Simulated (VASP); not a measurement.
# CoO (I4/mmm) in VASP: single point with PBE+U

Aim: the single point of CoO with PBE+U.

Everything below comes from runs of VASP 6.6.1. Logs are shortened: lines on timing, memory, paths and dates and some standing lists are left out, and cuts for length are marked.

**1. The cell of the first run**

The structure is tetragonal, space group I4/mmm (No. 139). The conventional cell has a = 3.016 Å, b = 3.016 Å, c = 4.215 Å, α = 90.00°, β = 90.00°, γ = 90.00°. Co (site symmetry 4/mmm) has 6 O at 2.11 to 2.13 Å within 2.8 Å. O (site symmetry 4/mmm) has 6 Co at 2.11 to 2.13 Å within 2.8 Å.

**2. Single point, PBE+U, collinear spin, ferromagnetic start**

Input file INCAR:

```
PREC = Accurate
ENCUT = 520
EDIFF = 1E-7
ISMEAR = 0
SIGMA = 0.05
LREAL = F
LASPH = T
NELM = 150
ALGO = Normal
ISIF = 2
LWAVE = F
LCHARG = T
ISPIN = 2
MAGMOM = 2.82 2.82 0.29 0.29
LORBIT = 11
LMAXMIX = 4
LDAU = T
LDAUTYPE = 2
LDAUL = 2 -1
LDAUU = 2 0
LDAUJ = 0 0
LDAUPRINT = 1
GGA = PE
LELF = T
LVHAR = T
NBANDS = 27
```

Input file KPOINTS:

```
regular mesh
0
Gamma
  9 9 9
```

Input file POSCAR:

```
CoO
1.0
   -1.5080004400      1.5080004400      2.1072503600
    3.0160008800     -3.0160008800      4.2145007200
    1.5080004400      1.5080004400     -2.1072503600
Co O
2 2
Direct
    0.0000000000      0.0000000000      0.0000000000
    0.0000000000      0.5000000000      0.0000000000
    0.5000000000      0.2500000000      0.0000000000
    0.5000000000      0.7500000000      0.0000000000
```

Potentials or basis: VASP PAW PBE potentials, release 64 (Co, O).

Run with:

```console
$ cat potpaw_PBE.64/Co/POTCAR potpaw_PBE.64/O/POTCAR > POTCAR
$ mpirun -np 1 vasp_std > vasp.out
```

OUTCAR:

```text
PREC = Accurate
   ENCUT = 520
   EDIFF = 1E-7
   ISMEAR = 0
   LREAL = F
   LASPH = T
   NELM = 150
   ISIF = 2
   ISPIN = 2
   LORBIT = 11
   GGA = PE

 ion  position               nearest neighbor table
   1  0.000  0.000  0.000-   3 2.11   4 2.11   4 2.13   3 2.13   3 2.13   4 2.13   2 3.00   2 3.00
                             2 3.00   2 3.00   2 3.02   2 3.02
   2  0.000  0.500  0.000-   4 2.11   3 2.11   4 2.13   3 2.13   4 2.13   3 2.13   1 3.00   1 3.00
                             1 3.00   1 3.00   1 3.02   1 3.02
   3  0.500  0.250  0.000-   2 2.11   1 2.11   2 2.13   1 2.13   2 2.13   1 2.13
   4  0.500  0.750  0.000-   1 2.11   2 2.11   2 2.13   1 2.13   1 2.13   2 2.13

  LATTYP: Found a base centered monoclinic cell.
 ALAT       =     5.1824972385
 B/A-ratio  =     0.5819589941
 C/A-ratio  =     1.0000000000
 COS(beta)  =    -0.3226474583

  Lattice vectors:

 A1 = (   1.5080004400,  -1.5080004400,  -2.1072503600)
 A2 = (   1.5080004400,   1.5080004400,  -2.1072503600)
 A3 = (   3.0160008800,   0.0000000000,   4.2145007200)

Analysis of symmetry for initial positions (statically):
=====================================================================
 Subroutine PRICEL returns following result:

  LATTYP: Found a body centered tetragonal cell.
 ALAT       =     3.0160008800
 C/A-ratio  =     1.3973804676
[... 12 lines left out ...]
 Subroutine GETGRP returns: Found  4 space group operations
 (whereof  4 operations were pure point group operations)
 out of a pool of  4 trial point group operations.

The static configuration has the point symmetry C_2h.

Analysis of symmetry for dynamics (positions and initial velocities):
=====================================================================
 Subroutine PRICEL returns following result:

  LATTYP: Found a body centered tetragonal cell.
 ALAT       =     3.0160008800
 C/A-ratio  =     1.3973804676
[... 12 lines left out ...]
 Subroutine GETGRP returns: Found  4 space group operations
[... 228 lines left out ...]
  o =  0.4927  v =  0.0000  0.0000  0.0000  0.0000  0.0000  0.0000  0.0000  0.0013 -1.0000 -0.0039      0.0000  0.0000  0.0000  0.0000  0.0000  0.0000  0.0000  0.0000  0.0000  0.0000
  o =  0.9492  v =  0.0000  0.0000  0.0000  0.0000  0.0000  0.0000 -0.0000  0.0003 -0.0039  1.0000      0.0000  0.0000  0.0000  0.0000  0.0000  0.0000  0.0000  0.0000  0.0000  0.0000
  o =  0.9620  v = -0.0000  0.0000  0.0000 -0.0035  1.0000  0.0000  0.0000  0.0000  0.0000  0.0000      0.0000  0.0000  0.0000  0.0000  0.0000  0.0000  0.0000  0.0000  0.0000  0.0000
  o =  0.9653  v = -0.0000  1.0000  0.0000 -0.0000 -0.0000  0.0000  0.0000  0.0000  0.0000  0.0000      0.0000  0.0000  0.0000  0.0000  0.0000  0.0000  0.0000  0.0000  0.0000  0.0000
  o =  0.9653  v = -0.0000  0.0000 -0.0000  1.0000  0.0035  0.0000  0.0000  0.0000  0.0000  0.0000      0.0000  0.0000  0.0000  0.0000  0.0000  0.0000  0.0000  0.0000  0.0000  0.0000
  o =  1.0057  v = -1.0000 -0.0000 -0.0000  0.0000  0.0000  0.0000  0.0000  0.0000  0.0000  0.0000      0.0000  0.0000  0.0000  0.0000  0.0000  0.0000  0.0000  0.0000  0.0000  0.0000
  o =  1.0094  v =  0.0000  0.0000 -1.0000 -0.0000  0.0000  0.0000  0.0000  0.0000  0.0000  0.0000      0.0000  0.0000  0.0000  0.0000  0.0000  0.0000  0.0000  0.0000  0.0000  0.0000

 number of electron      30.0000011 magnetization       6.0000037

 Free energy of the ion-electron system (eV)
  ---------------------------------------------------
  ext. energy  EPLUGINS =         0.00000000
  ---------------------------------------------------
  free energy    TOTEN  =       -24.13508895 eV

  energy without entropy =      -24.12976089  energy(sigma->0) =      -24.13242492

 E-fermi :   7.8972     XC(G=0): -12.4389

 val. band max:        7.8967211859   @ k =   0.2222  -0.4444   0.2222
 cond. band min:       7.8975892779   @ k =   0.4444   0.0000   0.3333
 fundamental gap:      0.0008680920
 Fermi energy:         7.8972036762

 spin component 1

 k-point     1 :       0.0000    0.0000    0.0000
  band No.  band energies     occupation
      1     -12.1009      1.00000
      2     -10.8236      1.00000
      3      -0.2817      1.00000
      4       1.2697      1.00000
      5       1.5082      1.00000
      6       3.3515      1.00000
[... 1433 lines left out ...]
     26      25.6060      0.00000
     27      27.7301      0.00000

 [... further k-points ...]

------------------------ aborting loop because EDIFF is reached ----------------------------------------

  FORCE on cell =-STRESS in cart. coord.  units (eV):
  Direction    XX          YY          ZZ          XY          YZ          ZX
  --------------------------------------------------------------------------------------
  -------------------------------------------------------------------------------------
  Total        0.8078246      0.8030437     -1.1210792      0.0000000      0.0000000      0.0143921
  in kB       33.7612573     33.5614479    -46.8530440      0.0000000      0.0000000      0.6014874
  external PRESSURE =       6.8232204 kB  Pullay stress =       0.0000000 kB

 VOLUME and BASIS-vectors are now :
 -----------------------------------------------------------------------------
  energy-cutoff  :      520.00
  volume of cell :       38.34
      direct lattice vectors                 reciprocal lattice vectors
    -1.508000440  1.508000440  2.107250360     0.000000000  0.331564890  0.237276030
     3.016000880 -3.016000880  4.214500720     0.165782445  0.000000000  0.118638015
     1.508000440  1.508000440 -2.107250360     0.331564890  0.331564890  0.000000000

 POSITION                                       TOTAL-FORCE (eV/Angst)
 -----------------------------------------------------------------------------------
      0.00000      0.00000      0.00000        -0.000000      0.000000     -0.000000
      1.50800     -1.50800      2.10725        -0.000000      0.000000      0.000000
      0.00000      0.00000      2.10725         0.000000     -0.000000     -0.000000
      1.50800     -1.50800      4.21450        -0.000000     -0.000000      0.000000
 -----------------------------------------------------------------------------------
    total drift:                               -0.000000      0.000000     -0.000000

  FREE ENERGIE OF THE ION-ELECTRON SYSTEM (eV)
  ---------------------------------------------------
  free  energy   TOTEN  =       -24.1350889503 eV

  energy  without entropy=      -24.1297608865  energy(sigma->0) =      -24.13242492

 total charge

# of ion       s       p       d       tot
------------------------------------------
    1        0.301   0.368   7.133   7.801
    2        0.301   0.368   7.133   7.801
    3        1.553   3.449   0.000   5.002
    4        1.553   3.449   0.000   5.002
--------------------------------------------------
tot          3.707   7.634  14.265  25.606

 magnetization (x)

# of ion       s       p       d       tot
------------------------------------------
    1        0.020   0.018   2.658   2.696
    2        0.020   0.018   2.658   2.696
    3        0.026   0.248   0.000   0.274
    4        0.026   0.248   0.000   0.274
--------------------------------------------------
tot          0.093   0.532   5.317   5.941
```

OSZICAR:

```text
N       E                     dE             d eps       ncg     rms          rms(c)
DAV:   1     0.246127127075E+03    0.24613E+03   -0.13687E+04 22732   0.135E+03
DAV:   2    -0.278598541107E+01   -0.24891E+03   -0.22235E+03 22890   0.317E+02
DAV:   3    -0.279046017995E+02   -0.25119E+02   -0.24265E+02 24493   0.113E+02
[... 23 lines left out ...]
DAV:  27    -0.241350885023E+02   -0.39348E-06   -0.76092E-06 20098   0.126E-02    0.520E-04
DAV:  28    -0.241350886852E+02   -0.18289E-06   -0.29051E-06 19591   0.764E-03    0.331E-04
DAV:  29    -0.241350887906E+02   -0.10540E-06   -0.12613E-06 14550   0.501E-03    0.178E-04
DAV:  30    -0.241350889105E+02   -0.11996E-06   -0.75730E-08 12821   0.188E-03    0.176E-04
DAV:  31    -0.241350889503E+02   -0.39825E-07   -0.59548E-09 11241   0.635E-04
   1 F= -.24135089E+02 E0= -.24132425E+02  d E =-.532806E-02  mag=     6.0000
```

stdout:

```text
POSCAR found type information on POSCAR CoO
 POSCAR found :  2 types and       4 ions
 scaLAPACK will be used
 LDA part: xc-table for (Slater+PW92), standard interpolation
 POSCAR, INCAR and KPOINTS ok, starting setup
 FFT: planning ... GRIDC
 FFT: planning ... GRID_SOFT
 FFT: planning ... GRID
 WAVECAR not read
 entering main loop
```

Wall time 10 min (1 thread of Intel Xeon 8481C, shared host); peak memory 0.43 GiB.

What came out:

```
Free energy                                           : -24.1351 eV
Pressure                                              : 0.7 GPa
Band gap on the k mesh                                : zero (filled and empty bands overlap)
Net moment                                            : 6.00 μB per cell
Site moments                                          : Co +2.70; O +0.27 μB
Valence electrons inside the program's atomic spheres : Co 7.80; O 5.00
```

Stress tensor (GPa, compression positive):
```
 3.38  0.00  0.06
 0.00  3.36  0.00
 0.06  0.00 -4.69
```

Levels at points of the mesh, in eV from the Fermi level:
Spin up:
| k point | band 16 | band 17 | band 18 | band 19 | band 20 | band 21 |
| --- | --- | --- | --- | --- | --- | --- |
| (0.00, 0.00, 0.00) | -2.38 | -0.31 | -0.21 | 1.22 | 5.25 | 9.59 |
Spin down:
| k point | band 9 | band 10 | band 11 | band 12 | band 13 | band 14 | band 15 | band 16 |
| --- | --- | --- | --- | --- | --- | --- | --- | --- |
| (0.00, 0.00, 0.00) | -1.92 | -1.03 | -1.03 | -0.85 | 0.03 | 0.22 | 0.49 | 1.15 |

Eigenvalues of the final occupation matrices:
```
    site  spin  trace               eigenvalues
site 1 d     1   4.91  0.96 0.97 0.97 1.01 1.01
site 1 d     2   2.25  0.14 0.17 0.49 0.49 0.95
site 2 d     1   4.91  0.96 0.97 0.97 1.01 1.01
site 2 d     2   2.25  0.14 0.17 0.49 0.49 0.95
```

Caveat: the stress differs along the axes, from -5 to 3 GPa.
